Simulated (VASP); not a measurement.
**ZnS: relaxation of shape and atoms at fixed volume with PBE**

Crystal: ZnS.

```xyz
4
Lattice="3.7938 0.0000 0.0000 -1.8969 3.2855 0.0000 0.0000 0.0000 6.2192" Properties=species:S:1:pos:R:3 pbc="T T T"
Zn    0.0000    2.1903    0.0324
Zn    1.8969    1.0952    3.1419
S     0.0000    2.1903    2.3620
S     1.8969    1.0952    5.4716
```

```
Program                : VASP 6.6.1
Task                   : relaxation of shape and atoms at fixed volume
Functional             : PBE
Potentials or basis    : VASP PAW PBE potentials, release 64 (Zn, S)
Cutoff                 : 600 eV
k mesh                 : 10 × 10 × 6
Occupations            : gaussian, width 0.05 eV
Spin                   : no spin polarisation
Dipole correction      : no
Further INCAR settings : ALGO = Normal; EDIFF = 1e-06; IBRION = 2; EDIFFG = -0.01; NSW = 60; ISIF = 4
```

* Pressure after relaxing: 3.3 GPa
* Largest force after relaxing: 0.010 eV/Å
* Band gap on the k mesh: 2.27 eV

Forces in eV/Å, atoms in the order of the input:
```
Zn   0.000  0.000  0.010
Zn   0.000  0.000  0.010
S    0.000  0.000 -0.010
S    0.000  0.000 -0.010
```

Stress tensor (GPa, compression positive):
```
3.22 0.00 0.00
0.00 3.22 0.00
0.00 0.00 3.31
```

Final structure:
```cif
data_structure
_symmetry_space_group_name_H-M 'P 1'
_symmetry_Int_Tables_number 1
_cell_length_a 3.7938
_cell_length_b 3.7938
_cell_length_c 6.2192
_cell_angle_alpha 90.000
_cell_angle_beta 90.000
_cell_angle_gamma 120.000
_cell_volume 77.52
loop_
_atom_site_label
_atom_site_type_symbol
_atom_site_fract_x
_atom_site_fract_y
_atom_site_fract_z
_atom_site_occupancy
Zn1 Zn 0.33333 0.66667 0.00520 1
Zn2 Zn 0.66667 0.33333 0.50520 1
S1 S 0.33333 0.66667 0.37980 1
S2 S 0.66667 0.33333 0.87980 1
```

Levels at points of the mesh, in eV from the valence-band top:
| k point | band 14 | band 15 | band 16 | band 17 | band 18 | band 19 | band 20 | band 21 | band 22 |
| --- | --- | --- | --- | --- | --- | --- | --- | --- | --- |
| (0.00, 0.00, 0.00) | -0.91 | -0.91 | -0.08 | 0.00 | 0.00 | 2.27 | 3.12 | 6.30 | 6.30 |
| (0.50, 0.00, 0.00) | -4.17 | -3.33 | -2.29 | -1.72 | -0.91 | 3.65 | 4.29 | 5.11 | 6.91 |
| (0.00, 0.00, 0.50) | -2.90 | -0.48 | -0.48 | -0.48 | -0.48 | 3.60 | 3.60 | 6.76 | 6.76 |
| (0.50, 0.00, 0.50) | -4.93 | -1.66 | -1.66 | -1.65 | -1.65 | 3.55 | 3.55 | 5.22 | 5.22 |

Run time: 3 min on 1 thread of Intel(R) Xeon(R) Platinum 8259CL CPU @ 2.50GHz (Skylake/Cascade Lake) (shared host), peak memory 0.25 GiB.

Caveat: the relaxation stopped at its first step, so nothing moved. Expect the measured gap to be larger: semilocal functionals such as PBE lack the derivative discontinuity.
